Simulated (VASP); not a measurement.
# AgPt6 in VASP: single point with PBEsol

Aim: the single point of AgPt6 with PBEsol.

Everything below comes from runs of VASP 6.6.1. Logs are shortened: lines on timing, memory, paths and dates and some standing lists are left out, and cuts for length are marked.

## (1) The cell of the first run

The cell holds a slab with vacuum, 7 atoms: a = 2.775 Å, b = 2.775 Å, c = 30.593 Å, α = 90.00°, β = 90.00°, γ = 60.00°.

## (2) Single point, PBEsol

File INCAR:

```
PREC = Accurate
ENCUT = 400
EDIFF = 1E-6
ISMEAR = 0
SIGMA = 0.1
LREAL = False
LASPH = True
NELM = 120
ALGO = Normal
ISIF = 2
LWAVE = False
LCHARG = True
LDIPOL = True
IDIPOL = 3
DIPOL = 0.5 0.5 0.500
GGA = PS
LELF = True
LVHAR = True
LVACPOTAV = True
NBANDS = 44
GGA_COMPAT = False
NELMDL = -8
```

File KPOINTS:

```
regular mesh
0
Gamma
  18 18 1
```

File POSCAR:

```
AgPt6
1.0
    2.7746870094      0.0000000000      0.0000000000
    1.3873435047      2.4029494377      0.0000000000
    0.0000000000      0.0000000000     30.5931347378
Pt Ag
6 1
Direct
    0.0000000000      0.0000000000      0.2779634012
    0.3333333333      0.3333333333      0.3523970575
    0.6666666667      0.6666666667      0.4257978638
    0.0000000000      0.0000000000      0.4991391965
    0.3333333333      0.3333333333      0.5729232483
    0.6666666667      0.6666666667      0.6476895332
    0.0000000000      0.0000000000      0.7240896995
```

Potentials or basis: VASP PAW PBE potentials, release 64 (Pt, Ag).

On the command line:

```bash
$ cat potpaw_PBE.64/Pt/POTCAR potpaw_PBE.64/Ag/POTCAR > POTCAR
$ mpirun -np 1 vasp_std > vasp.out
```

OUTCAR:

```text
PREC = Accurate
   ENCUT = 400
   EDIFF = 1E-6
   ISMEAR = 0
   LREAL = False
   LASPH = True
   NELM = 120
   ISIF = 2
   GGA = PS
   NELMDL = -8

 ion  position               nearest neighbor table
   1  0.000  0.000  0.278-   2 2.78   2 2.78   2 2.78
   2  0.333  0.333  0.352-   3 2.76   3 2.76   3 2.76   1 2.78   1 2.78   1 2.78
   3  0.667  0.667  0.426-   4 2.76   4 2.76   4 2.76   2 2.76   2 2.76   2 2.76
   4  0.000  0.000  0.499-   3 2.76   3 2.76   3 2.76   5 2.77   5 2.77   5 2.77
   5  0.333  0.333  0.573-   4 2.77   4 2.77   4 2.77   6 2.79   6 2.79   6 2.79
   6  0.667  0.667  0.648-   5 2.79   5 2.79   5 2.79   7 2.83   7 2.83   7 2.83
   7  0.000  0.000  0.724-   6 2.83   6 2.83   6 2.83

  LATTYP: Found a hexagonal cell.
 ALAT       =     2.7746870094
 C/A-ratio  =    11.0257966517

  Lattice vectors:

 A1 = (  -1.3873435047,  -2.4029494377,   0.0000000000)
 A2 = (   2.7746870094,   0.0000000000,   0.0000000000)
 A3 = (   0.0000000000,   0.0000000000,  30.5931347378)

Analysis of symmetry for initial positions (statically):
=====================================================================
 Subroutine PRICEL returns:
 Original cell was already a primitive cell.

 Routine SETGRP: Setting up the symmetry group for a
 hexagonal supercell.

 Subroutine GETGRP returns: Found  6 space group operations
 (whereof  6 operations were pure point group operations)
 out of a pool of 24 trial point group operations.

The static configuration has the point symmetry C_3v.

Analysis of symmetry for dynamics (positions and initial velocities):
=====================================================================
 Subroutine PRICEL returns:
 Original cell was already a primitive cell.

 Routine SETGRP: Setting up the symmetry group for a
 hexagonal supercell.

 Subroutine GETGRP returns: Found  6 space group operations
 (whereof  6 operations were pure point group operations)
 out of a pool of 24 trial point group operations.

The dynamic configuration has the point symmetry C_3v.

 Subroutine INISYM returns: Found  6 space group operations
 (whereof  6 operations are pure point group operations),
 and found     1 'primitive' translations

----------------------------------------------------------------------------------------

                                     Primitive cell

  volume of cell :     203.9777

  direct lattice vectors                    reciprocal lattice vectors
     2.774687009  0.000000000  0.000000000     0.360401010 -0.208077620  0.000000000
     1.387343505  2.402949438  0.000000000     0.000000000  0.416155240  0.000000000
     0.000000000  0.000000000 30.593134738     0.000000000  0.000000000  0.032687072

  length of vectors
     2.774687009  2.774687009 30.593134738     0.416155240  0.416155240  0.032687072

  position of ions in fractional coordinates (direct lattice)
     0.000000000  0.000000000  0.277963401
     0.333333333  0.333333333  0.352397057
     0.666666667  0.666666667  0.425797864
     0.000000000  0.000000000  0.499139197
     0.333333333  0.333333333  0.572923248
     0.666666667  0.666666667  0.647689533
     0.000000000  0.000000000  0.724089699

  ion indices of the primitive-cell ions
   primitive index   ion index
                 1           1
                 2           2
                 3           3
                 4           4
                 5           5
                 6           6
                 7           7

----------------------------------------------------------------------------------------

 KPOINTS: regular mesh

Automatic generation of k-mesh.
 Grid dimensions read from file:
 generate k-points for:   18   18    1

 Generating k-lattice:

  Cartesian coordinates                     Fractional coordinates (reciprocal lattice)
     0.020022278 -0.011559868  0.000000000     0.055555556  0.000000000  0.000000000
     0.000000000  0.023119736  0.000000000     0.000000000  0.055555556  0.000000000
     0.000000000  0.000000000  0.032687072     0.000000000  0.000000000  1.000000000

  Length of vectors
     0.023119736  0.023119736  0.032687072

  Shift w.r.t. Gamma in fractional coordinates (k-lattice)
     0.000000000  0.000000000  0.000000000

 Subroutine IBZKPT returns following result:
 ===========================================

 Found     37 irreducible k-points:

 Following reciprocal coordinates:
            Coordinates               Weight
  0.000000  0.000000  0.000000      1.000000
  0.055556 -0.000000  0.000000      6.000000
  0.111111 -0.000000  0.000000      6.000000
  0.166667 -0.000000  0.000000      6.000000
  0.222222 -0.000000  0.000000      6.000000
  0.277778 -0.000000  0.000000      6.000000
[... 16 lines left out ...]
  0.444444  0.111111  0.000000     12.000000
  0.500000  0.111111  0.000000     12.000000
 [... further k-points ...]
   k-points           NKPTS =     37   k-points in BZ     NKDIM =     37   number of bands    NBANDS=     44
   number of dos      NEDOS =    301   number of ions     NIONS =      7
   total plane-waves  NPLWV =  64800
   dimension x,y,z NGX =    18 NGY =   18 NGZ =  200
   dimension x,y,z NGXF=    36 NGYF=   36 NGZF=  400
   ions per type =               6   1
   NGX,Y,Z   is equivalent  to a cutoff of  10.78, 10.78, 10.87 a.u.
   NGXF,Y,Z  is equivalent  to a cutoff of  21.57, 21.57, 21.74 a.u.
 SYSTEM =  unknown system
   PREC   = accura    normal or accurate (medium, high low for compatibility)
   ISTART =      0    job   : 0-new  1-cont  2-samecut
   ICHARG =      2    charge: 1-file 2-atom 10-const
   ISPIN  =      1    spin polarized calculation?
   LNONCOLLINEAR =      F non collinear calculations
   LSORBIT =      F    spin-orbit coupling
   LASPH  =      T    aspherical Exc in radial PAW
   ENCUT  =  400.0 eV  29.40 Ry    5.42 a.u.   4.52  4.52 49.89*2*pi/ulx,y,z
   NELM   =    120;   NELMIN=  2; NELMDL= -8     # of ELM steps
   EDIFF  = 0.1E-05   stopping-criterion for ELM
   LREAL  =      F    real-space projection
   EDIFFG = 0.1E-04   stopping-criterion for IOM
   NSW    =      0    number of steps for IOM
   IBRION =     -1    ionic relax: 0-MD 1-quasi-New 2-CG
   NFREE  =      0    steps in history (QN), initial steepest desc. (CG)
   ISIF   =      2    stress and relaxation
   ISYM   =      2    0-nonsym 1-usesym 2-fastsym
   POTIM  = 0.5000    time-step for ionic-motion
   TEBEG  =    0.0;   TEEND  =   0.0 temperature during run
   PSTRESS=    0.0 pullay stress
   NELECT =      71.0000    total number of electrons
   NUPDOWN=      -1.0000    fix difference up-down
   EMIN   =  10.00;   EMAX   =-10.00  energy-range for DOS
   EFERMI =   0.00;   METHOD = LEGACY
   ISMEAR =     0;   SIGMA  =   0.10  broadening in eV -4-tet -1-fermi 0-gaus
   EFERMI_NEDOS =   21; number of points for ismear=-14 and -15
   IALGO  =     38    algorithm
   IMIX   =      4    mixing-type and parameters
     AMIX     =   0.40;   BMIX     =  1.00
     AMIX_MAG =   1.60;   BMIX_MAG =  1.00
  volume/ion in A,a.u.               =      29.14       196.64
  Fermi-wavevector in a.u.,A,eV,Ry     =   1.151596  2.176201 18.043678  1.326173
  Thomas-Fermi vector in A             =   2.288252
   LORBIT       =      0    0 simple, 1 ext, 2 COOP (PROOUT), +10 PAW based schemes
   GGA     = PS    functional components
   LHFCALC =     F    Hartree Fock is set to
   AEXX    =    0.0000 exact exchange contribution
   IVDW    =     0    specifies the selected vdW correction
   LEPSILON=     F    determine dielectric tensor
   LRPA    =     F    only Hartree local field effects (RPA)
 non-spin polarized calculation
 Gauss-broadening in eV      SIGMA  =   0.10
  energy-cutoff  :      400.00
  volume of cell :      203.98
 maximum number of plane-waves:      3764
   NGX =  9   NGY =  9   NGZ = 99

 dipolmoment           0.000000      0.000000      0.016502 electrons x Angstroem

 number of electron      71.0000003 magnetization

 dipolmoment           0.000000      0.000000     -0.034188 electrons x Angstroem

 Free energy of the ion-electron system (eV)
  ---------------------------------------------------
  ext. energy  EPLUGINS =         0.00000000
  ---------------------------------------------------
  free energy    TOTEN  =       -43.88051287 eV

  energy without entropy =      -43.81848780  energy(sigma->0) =      -43.84950033

 E-fermi :   3.0367     XC(G=0):  -7.6142

 val. band max:        3.0365695167   @ k =  -0.3889   0.2778   0.0000
 cond. band min:       3.0402884536   @ k =  -0.4444   0.2778   0.0000
 fundamental gap:      0.0037189369
 Fermi energy:         3.0367280421

 k-point     1 :       0.0000    0.0000    0.0000
  band No.  band energies     occupation
      1      -7.0449      2.00000
      2      -6.3365      2.00000
      3      -5.4805      2.00000
      4      -4.7075      2.00000
      5      -4.3485      2.00000
      6      -4.1139      2.00000
[... 36 lines left out ...]
     43       3.2941      0.00027
     44       7.7157      0.00000

 k-point     2 :       0.0556   -0.0000    0.0000
  band No.  band energies     occupation
      1      -6.9354      2.00000
      2      -6.2298      2.00000
      3      -5.3752      2.00000
      4      -4.6005      2.00000
      5      -4.2455      2.00000
      6      -4.0082      2.00000
[... 36 lines left out ...]
     43       4.0670      0.00000
     44       7.7918      0.00000

 k-point     3 :       0.1111   -0.0000    0.0000
  band No.  band energies     occupation
      1      -6.6155      2.00000
      2      -5.9206      2.00000
      3      -5.0735      2.00000
      4      -4.2964      2.00000
      5      -3.9528      2.00000
      6      -3.7077      2.00000
[... 976 lines left out ...]
     43       9.4949      0.00000
     44       9.8244      0.00000

 k-point    24 :       0.5000    0.1111    0.0000
  band No.  band energies     occupation
      1      -3.8811      2.00000
      2      -3.6669      2.00000
      3      -3.3436      2.00000
      4      -3.2672      2.00000
      5      -3.2054      2.00000
      6      -2.9502      2.00000
[... 36 lines left out ...]
     43       8.6474      0.00000
     44       8.9814      0.00000

 [... further k-points ...]

------------------------ aborting loop because EDIFF is reached ----------------------------------------

  FORCE on cell =-STRESS in cart. coord.  units (eV):
  Direction    XX          YY          ZZ          XY          YZ          ZX
  --------------------------------------------------------------------------------------
  -------------------------------------------------------------------------------------
  Total       -3.4779958     -3.4779958     -0.3141850      0.0000000      0.0000000      0.0000000
  in kB      -27.3185109    -27.3185109     -2.4678199      0.0000000      0.0000000      0.0000000
  external PRESSURE =     -19.0349473 kB  Pullay stress =       0.0000000 kB

 VOLUME and BASIS-vectors are now :
 -----------------------------------------------------------------------------
  energy-cutoff  :      400.00
  volume of cell :      203.98
      direct lattice vectors                 reciprocal lattice vectors
     2.774687009  0.000000000  0.000000000     0.360401010 -0.208077620  0.000000000
     1.387343505  2.402949438  0.000000000     0.000000000  0.416155240  0.000000000
     0.000000000  0.000000000 30.593134738     0.000000000  0.000000000  0.032687072

 POSITION                                       TOTAL-FORCE (eV/Angst)
 -----------------------------------------------------------------------------------
      0.00000      0.00000      8.50377        -0.000000     -0.000000      0.019851
      1.38734      0.80098     10.78093        -0.000000      0.000000     -0.004471
      2.77469      1.60197     13.02649         0.000000      0.000000     -0.001752
      0.00000      0.00000     15.27023        -0.000000      0.000000      0.000882
      1.38734      0.80098     17.52752        -0.000000      0.000000      0.000460
      2.77469      1.60197     19.81485         0.000000     -0.000000     -0.005800
      0.00000      0.00000     22.15217        -0.000000      0.000000     -0.009171
 -----------------------------------------------------------------------------------
    total drift:                               -0.000000     -0.000000      0.000205

  FREE ENERGIE OF THE ION-ELECTRON SYSTEM (eV)
  ---------------------------------------------------
  free  energy   TOTEN  =       -43.8805128720 eV

  energy  without entropy=      -43.8184877958  energy(sigma->0) =      -43.84950033

 vacuum level on the upper side and lower side of the slab         7.909         8.836
```

Wall time 18 min (1 thread of Oxide Virtual Turin-like, shared host); peak memory 0.32 GiB.

What came out:

| Item | Value |
| --- | --- |
| Free energy | -43.8805 eV |
| Largest force | 0.020 eV/Å |
| Band gap on the k mesh | zero (an odd number of electrons rules out a gap without spin polarisation) |

Forces in eV/Å, atoms in the order of the input:
```
Pt   0.000  0.000  0.020
Pt   0.000  0.000 -0.004
Pt   0.000  0.000 -0.002
Pt   0.000  0.000  0.001
Pt   0.000  0.000  0.000
Pt   0.000  0.000 -0.006
Ag   0.000  0.000 -0.009
```

Caveat: the PAW data sets were made with another functional, which shifts forces and pressure a little; spin-orbit coupling is left out, which moves the levels of the heavy elements.
